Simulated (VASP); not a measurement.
# Mg8HO8 (a cell with a defect) in VASP: a series of runs

Runs on Mg8HO8 (a cell with a defect). Level: PBEsol. Tasks: single point.

Program: VASP 6.6.1. These are calculated values, not measurements. Logs are shortened: lines on timing, memory, paths and dates and some standing lists are left out, and cuts for length are marked.

### 1 The cell of the first run

The cell holds a defect, 17 atoms: a = 6.234 Å, b = 6.234 Å, c = 6.234 Å, α = 60.00°, β = 60.00°, γ = 60.00°.

### 2 Single point, PBEsol

Input file INCAR:

```
SYSTEM = Mg8HO8
  PREC = Accurate
  ENCUT = 520
  EDIFF = 1E-7
  ISMEAR = 0
  SIGMA = 0.05
  LREAL = Auto
  LASPH = .TRUE.
  NELM = 80
  ALGO = Normal
  ISIF = 2
  LWAVE = .FALSE.
  LCHARG = .FALSE.
  GGA = PS
  NELECT = 64.0
  NBANDS = 46
```

Input file KPOINTS:

```
Automatic mesh
0
G
  2 2 2
  0 0 0
```

Input file POSCAR:

```
Mg8HO8
1.0
    0.0000000000      4.4080000000      4.4080000000
    4.4080000000      0.0000000000      4.4080000000
    4.4080000000      4.4080000000      0.0000000000
Mg O H
8 8 1
Direct
   -0.0045399274      0.0143069419     -0.0088250907
    0.0097126815      0.0099647232      0.4764694873
   -0.0118645644      0.5119004083     -0.0160387931
    0.0186502949      0.5301058303      0.4472995690
    0.4813529946      0.0099112976      0.0048194192
    0.4979639292      0.0090898367      0.4927756352
    0.4509208258      0.5314210526      0.0131653811
    0.4930399274      0.5146944192      0.4882318512
    0.2437421733      0.2664697142      0.2386316924
    0.2575615926      0.2551176270      0.7421160390
    0.2433136343      0.7663503857      0.2387918557
    0.2336624319      0.7685735027      0.7387783575
    0.7470832577      0.2545882486      0.2538262250
    0.7484191243      0.2882417196      0.7438195327
    0.7437207350      0.7684035844      0.2291667423
    0.7452689428      0.7271364564      0.7416414474
    0.7668043330      0.4323079628      0.7626997505
```

Potentials or basis: VASP PAW PBE potentials, release 64 (Mg, O, H).

The run is started by

```console
$ cat potpaw_PBE.64/Mg/POTCAR potpaw_PBE.64/O/POTCAR potpaw_PBE.64/H/POTCAR > POTCAR
$ mpirun -np 1 vasp_std > vasp.out
```

OUTCAR:

```text
SYSTEM = Mg8HO8
   PREC = Accurate
   ENCUT = 520
   EDIFF = 1E-7
   ISMEAR = 0
   LREAL = Auto
   LASPH = .TRUE.
   NELM = 80
   ISIF = 2
   GGA = PS
   NELECT = 64.0

 ion  position               nearest neighbor table
   1  0.995  0.014  0.991-  11 2.18  14 2.19  15 2.19  12 2.20  10 2.22  13 2.22   7 2.93   4 2.93
                             2 3.06   3 3.06   5 3.06   6 3.11   6 3.12   5 3.18   3 3.18   2 3.18
   2  0.010  0.010  0.476-  11 2.12  13 2.14  12 2.15   9 2.16  14 2.41  16 2.41   5 2.94   8 3.05
                             1 3.06   4 3.06   6 3.09   3 3.10   3 3.14   6 3.14   1 3.18   4 3.18
   3  0.988  0.512  0.984-  16 2.15  13 2.20  10 2.20  15 2.21  12 2.21   9 2.25   7 3.04   4 3.05
                             1 3.06   2 3.10   5 3.10   8 3.12   8 3.12   5 3.13   2 3.14   1 3.18
   4  0.019  0.530  0.447-  17 1.84  11 2.04   9 2.09  15 2.18  16 2.19  14 2.27  10 2.36   7 2.70
                             1 2.93   8 3.04   3 3.05   2 3.06   6 3.13   6 3.13   2 3.18   3 3.20
   5  0.481  0.010  0.005-  11 2.12  10 2.15  15 2.15   9 2.16  14 2.41  16 2.41   2 2.94   8 3.05
                             7 3.06   1 3.06   6 3.09   3 3.10   3 3.13   6 3.14   1 3.18   8 3.18
   6  0.498  0.009  0.493-  13 2.18  10 2.18  16 2.20  15 2.22  12 2.23   9 2.24   5 3.09   2 3.09
                             8 3.11   1 3.11   1 3.12   7 3.12   8 3.12   4 3.13   4 3.13   7 3.13
   7  0.451  0.531  0.013-  17 1.84  11 2.04   9 2.09  12 2.18  16 2.19  14 2.28  13 2.37   4 2.70
                             1 2.93   3 3.04   8 3.05   5 3.06   6 3.12   6 3.13   5 3.19   8 3.20
   8  0.493  0.515  0.488-  13 2.18  10 2.18  11 2.20  15 2.22  12 2.22  14 2.26   4 3.04   7 3.05
                             2 3.05   5 3.05   6 3.11   3 3.12   3 3.12   6 3.12   5 3.18   2 3.18
   9  0.244  0.266  0.239-   7 2.09   4 2.09   5 2.16   2 2.16   6 2.24   3 2.25
  10  0.258  0.255  0.742-   5 2.15   8 2.18   6 2.18   3 2.20   1 2.22   4 2.36
  11  0.243  0.766  0.239-   7 2.04   4 2.04   2 2.12   5 2.12   1 2.18   8 2.20
  12  0.234  0.769  0.739-   2 2.15   7 2.18   1 2.20   3 2.21   8 2.22   6 2.23
  13  0.747  0.255  0.254-   2 2.14   6 2.18   8 2.18   3 2.20   1 2.22   7 2.37
  14  0.748  0.288  0.744-  17 1.03   1 2.19   8 2.26   4 2.27   7 2.28   5 2.41   2 2.41
  15  0.744  0.768  0.229-   5 2.15   4 2.18   1 2.19   3 2.21   8 2.22   6 2.22
  16  0.745  0.727  0.742-   3 2.15   7 2.19   4 2.19   6 2.20   5 2.41   2 2.41
  17  0.767  0.432  0.763-  14 1.03   7 1.84   4 1.84

  LATTYP: Found a face centered cubic cell.
 ALAT       =     8.8160000000

  Lattice vectors:

 A1 = (   0.0000000000,   4.4080000000,   4.4080000000)
 A2 = (   4.4080000000,   0.0000000000,   4.4080000000)
 A3 = (   4.4080000000,   4.4080000000,   0.0000000000)

Analysis of symmetry for initial positions (statically):
=====================================================================
 Subroutine PRICEL returns:
 Original cell was already a primitive cell.

 Routine SETGRP: Setting up the symmetry group for a
 face centered cubic supercell.

 Subroutine GETGRP returns: Found  1 space group operations
 (whereof  1 operations were pure point group operations)
 out of a pool of 48 trial point group operations.

The static configuration has the point symmetry C_1 .

Analysis of symmetry for dynamics (positions and initial velocities):
=====================================================================
 Subroutine PRICEL returns:
 Original cell was already a primitive cell.

 Routine SETGRP: Setting up the symmetry group for a
 face centered cubic supercell.

 Subroutine GETGRP returns: Found  1 space group operations
 (whereof  1 operations were pure point group operations)
 out of a pool of 48 trial point group operations.

The dynamic configuration has the point symmetry C_1 .

 Subroutine INISYM returns: Found  1 space group operations
 (whereof  1 operations are pure point group operations),
 and found     1 'primitive' translations

----------------------------------------------------------------------------------------

                                     Primitive cell

  volume of cell :     171.2990

  direct lattice vectors                    reciprocal lattice vectors
     0.000000000  4.408000000  4.408000000    -0.113430127  0.113430127  0.113430127
     4.408000000  0.000000000  4.408000000     0.113430127 -0.113430127  0.113430127
     4.408000000  4.408000000  0.000000000     0.113430127  0.113430127 -0.113430127

  length of vectors
     6.233853383  6.233853383  6.233853383     0.196466743  0.196466743  0.196466743

  position of ions in fractional coordinates (direct lattice)
     0.995460073  0.014306942  0.991174909
     0.009712681  0.009964723  0.476469487
     0.988135436  0.511900408  0.983961207
     0.018650295  0.530105830  0.447299569
     0.481352995  0.009911298  0.004819419
     0.497963929  0.009089837  0.492775635
[... 9 lines left out ...]
     0.745268943  0.727136456  0.741641447
     0.766804333  0.432307963  0.762699750

  ion indices of the primitive-cell ions
   primitive index   ion index
                 1           1
                 2           2
                 3           3
                 4           4
                 5           5
                 6           6
[... 9 lines left out ...]
                16          16
                17          17

----------------------------------------------------------------------------------------

 KPOINTS: Automatic mesh

Automatic generation of k-mesh.
 Grid dimensions read from file:
 generate k-points for:    2    2    2

 Generating k-lattice:

  Cartesian coordinates                     Fractional coordinates (reciprocal lattice)
    -0.056715064  0.056715064  0.056715064     0.500000000  0.000000000  0.000000000
     0.056715064 -0.056715064  0.056715064     0.000000000  0.500000000  0.000000000
     0.056715064  0.056715064 -0.056715064     0.000000000  0.000000000  0.500000000

  Length of vectors
     0.098233372  0.098233372  0.098233372

  Shift w.r.t. Gamma in fractional coordinates (k-lattice)
     0.000000000  0.000000000  0.000000000

 Subroutine IBZKPT returns following result:
 ===========================================

 Found      8 irreducible k-points:

 Following reciprocal coordinates:
            Coordinates               Weight
  0.000000  0.000000  0.000000      1.000000
  0.500000  0.000000  0.000000      1.000000
  0.000000  0.500000  0.000000      1.000000
  0.000000  0.000000  0.500000      1.000000
  0.500000  0.500000  0.500000      1.000000
  0.500000  0.500000  0.000000      1.000000
  0.000000  0.500000  0.500000      1.000000
  0.500000  0.000000  0.500000      1.000000
   k-points           NKPTS =      8   k-points in BZ     NKDIM =      8   number of bands    NBANDS=     46
   number of dos      NEDOS =    301   number of ions     NIONS =     17
   total plane-waves  NPLWV = 110592
   dimension x,y,z NGX =    48 NGY =   48 NGZ =   48
   dimension x,y,z NGXF=    96 NGYF=   96 NGZF=   96
   ions per type =               8   8   1
   NGX,Y,Z   is equivalent  to a cutoff of  12.80, 12.80, 12.80 a.u.
   NGXF,Y,Z  is equivalent  to a cutoff of  25.60, 25.60, 25.60 a.u.
 SYSTEM =  Mg8HO8
   PREC   = accura    normal or accurate (medium, high low for compatibility)
   ISTART =      0    job   : 0-new  1-cont  2-samecut
   ICHARG =      2    charge: 1-file 2-atom 10-const
   ISPIN  =      1    spin polarized calculation?
   LNONCOLLINEAR =      F non collinear calculations
   LSORBIT =      F    spin-orbit coupling
   LASPH  =      T    aspherical Exc in radial PAW
   ENCUT  =  520.0 eV  38.22 Ry    6.18 a.u.  11.59 11.59 11.59*2*pi/ulx,y,z
   NELM   =     80;   NELMIN=  2; NELMDL= -5     # of ELM steps
   EDIFF  = 0.1E-06   stopping-criterion for ELM
   LREAL  =      T    real-space projection
   EDIFFG = 0.1E-05   stopping-criterion for IOM
   NSW    =      0    number of steps for IOM
   IBRION =     -1    ionic relax: 0-MD 1-quasi-New 2-CG
   NFREE  =      0    steps in history (QN), initial steepest desc. (CG)
   ISIF   =      2    stress and relaxation
   ISYM   =      2    0-nonsym 1-usesym 2-fastsym
   POTIM  = 0.5000    time-step for ionic-motion
   TEBEG  =    0.0;   TEEND  =   0.0 temperature during run
   PSTRESS=    0.0 pullay stress
   NELECT =      64.0000    total number of electrons
   NUPDOWN=      -1.0000    fix difference up-down
   EMIN   =  10.00;   EMAX   =-10.00  energy-range for DOS
   EFERMI =   0.00;   METHOD = LEGACY
   ISMEAR =     0;   SIGMA  =   0.05  broadening in eV -4-tet -1-fermi 0-gaus
   EFERMI_NEDOS =   21; number of points for ismear=-14 and -15
   IALGO  =     38    algorithm
   IMIX   =      4    mixing-type and parameters
     AMIX     =   0.40;   BMIX     =  1.00
     AMIX_MAG =   1.60;   BMIX_MAG =  1.00
  volume/ion in A,a.u.               =      10.08        68.00
  Fermi-wavevector in a.u.,A,eV,Ry     =   1.179098  2.228172 18.915800  1.390272
  Thomas-Fermi vector in A             =   2.315415
   LORBIT       =      0    0 simple, 1 ext, 2 COOP (PROOUT), +10 PAW based schemes
   GGA     = PS    functional components
   LHFCALC =     F    Hartree Fock is set to
   AEXX    =    0.0000 exact exchange contribution
   IVDW    =     0    specifies the selected vdW correction
   LEPSILON=     F    determine dielectric tensor
   LRPA    =     F    only Hartree local field effects (RPA)
 non-spin polarized calculation
 Gauss-broadening in eV      SIGMA  =   0.05
  energy-cutoff  :      520.00
  volume of cell :      171.30
 maximum number of plane-waves:      4645
 NGX is ok and might be reduce to    48

 number of electron      64.0000003 magnetization

 Free energy of the ion-electron system (eV)
  ---------------------------------------------------
  ext. energy  EPLUGINS =         0.00000000
  ---------------------------------------------------
  free energy    TOTEN  =      -105.16591109 eV

  energy without entropy =     -105.16591109  energy(sigma->0) =     -105.16591109

 E-fermi :   2.4614     XC(G=0): -10.6298

 val. band max:        2.2251031130   @ k =   0.0000   0.0000   0.0000
 cond. band min:       5.4527050070   @ k =   0.0000   0.0000   0.0000
 fundamental gap:      3.2276018940
 Fermi energy:         2.4614205840

 k-point     1 :       0.0000    0.0000    0.0000
  band No.  band energies     occupation
      1     -16.5202      2.00000
      2     -14.2569      2.00000
      3     -13.5615      2.00000
      4     -13.3991      2.00000
      5     -13.1240      2.00000
      6     -13.0992      2.00000
[... 36 lines left out ...]
     43      11.1735      0.00000
     44      12.5590      0.00000

 k-point     2 :       0.5000    0.0000    0.0000
  band No.  band energies     occupation
      1     -16.5019      2.00000
      2     -14.1270      2.00000
      3     -13.5305      2.00000
      4     -13.5219      2.00000
      5     -13.1773      2.00000
      6     -13.1527      2.00000
[... 36 lines left out ...]
     43      12.4663      0.00000
     44      12.5481      0.00000

 k-point     3 :       0.0000    0.5000    0.0000
  band No.  band energies     occupation
      1     -16.4989      2.00000
      2     -14.1164      2.00000
      3     -13.6203      2.00000
      4     -13.4730      2.00000
      5     -13.1614      2.00000
      6     -13.1116      2.00000
[... 224 lines left out ...]
     43      12.5341      0.00000
     44      12.7390      0.00000

 k-point     8 :       0.5000    0.0000    0.5000
  band No.  band energies     occupation
      1     -16.4972      2.00000
      2     -14.0647      2.00000
      3     -13.4997      2.00000
      4     -13.4806      2.00000
      5     -13.3438      2.00000
      6     -13.1450      2.00000
[... 36 lines left out ...]
     43      12.6433      0.00000
     44      12.7119      0.00000
 [bands above 44 left out]

------------------------ aborting loop because EDIFF is reached ----------------------------------------

  FORCE on cell =-STRESS in cart. coord.  units (eV):
  Direction    XX          YY          ZZ          XY          YZ          ZX
  --------------------------------------------------------------------------------------
  -------------------------------------------------------------------------------------
  Total      -19.5363634    -22.4714148    -19.5445279     -0.4989486     -0.4697658     -4.7453933
  in kB     -182.7256666   -210.1775117   -182.8020299     -4.6667188     -4.3937694    -44.3841641
  external PRESSURE =    -191.9017361 kB  Pullay stress =       0.0000000 kB

 VOLUME and BASIS-vectors are now :
 -----------------------------------------------------------------------------
  energy-cutoff  :      520.00
  volume of cell :      171.30
      direct lattice vectors                 reciprocal lattice vectors
     0.000000000  4.408000000  4.408000000    -0.113430127  0.113430127  0.113430127
     4.408000000  0.000000000  4.408000000     0.113430127 -0.113430127  0.113430127
     4.408000000  4.408000000  0.000000000     0.113430127  0.113430127 -0.113430127

 POSITION                                       TOTAL-FORCE (eV/Angst)
 -----------------------------------------------------------------------------------
      4.43216      8.75709      4.45105         0.019638      0.054762      0.019814
      2.14420      2.14309      0.08674        -0.011978     -0.014478      0.001059
      6.59376      8.69300      6.61216        -0.007099     -0.012008     -0.003473
      4.30840      2.05391      2.41892         0.035538      0.030526      0.081415
      0.06493      2.14305      2.16549         0.001435     -0.021633     -0.013552
      2.21222      4.36718      2.23509         0.027265      0.027596      0.020906
[... 9 lines left out ...]
      6.47437      6.55430      6.49036         0.000953      0.007486      0.011454
      5.26759      6.74205      5.28569        -0.133950     -0.019228     -0.129923
 -----------------------------------------------------------------------------------
    total drift:                                0.004108     -0.005364     -0.000250

  FREE ENERGIE OF THE ION-ELECTRON SYSTEM (eV)
  ---------------------------------------------------
  free  energy   TOTEN  =      -105.1659110931 eV

  energy  without entropy=     -105.1659110931  energy(sigma->0) =     -105.16591109
```

It took 3.2 min on 1 thread of AMD EPYC 7R43 (Zen 3), shared host; peak memory 0.3 GiB.

What came out:

```yaml
Free_energy: -105.1659 eV
Largest_force: 0.188 eV/Å
```

Forces in eV/Å, atoms in the order of the input:
```
Mg   0.020  0.055  0.020
Mg  -0.012 -0.014  0.001
Mg  -0.007 -0.012 -0.003
Mg   0.036  0.031  0.081
Mg   0.001 -0.022 -0.014
Mg   0.027  0.028  0.021
Mg   0.075  0.038  0.027
Mg  -0.012 -0.046 -0.013
O    0.033 -0.005  0.031
O    0.019 -0.023  0.002
O    0.025 -0.005  0.028
O    0.011  0.019  0.010
O    0.000 -0.036  0.020
O   -0.091 -0.010 -0.098
O    0.009  0.014  0.005
O    0.001  0.007  0.011
H   -0.134 -0.019 -0.130
```

Caveat: the k points lie up to 0.62 Å⁻¹ apart; the cell carries a net charge on a neutralising background, which shifts energy and pressure; the cell is charged against a uniform background, so pressure and absolute levels hang on convention; the PAW data sets were made with another functional, which shifts forces and pressure a little.

(Part 1 of 2 ends here.)
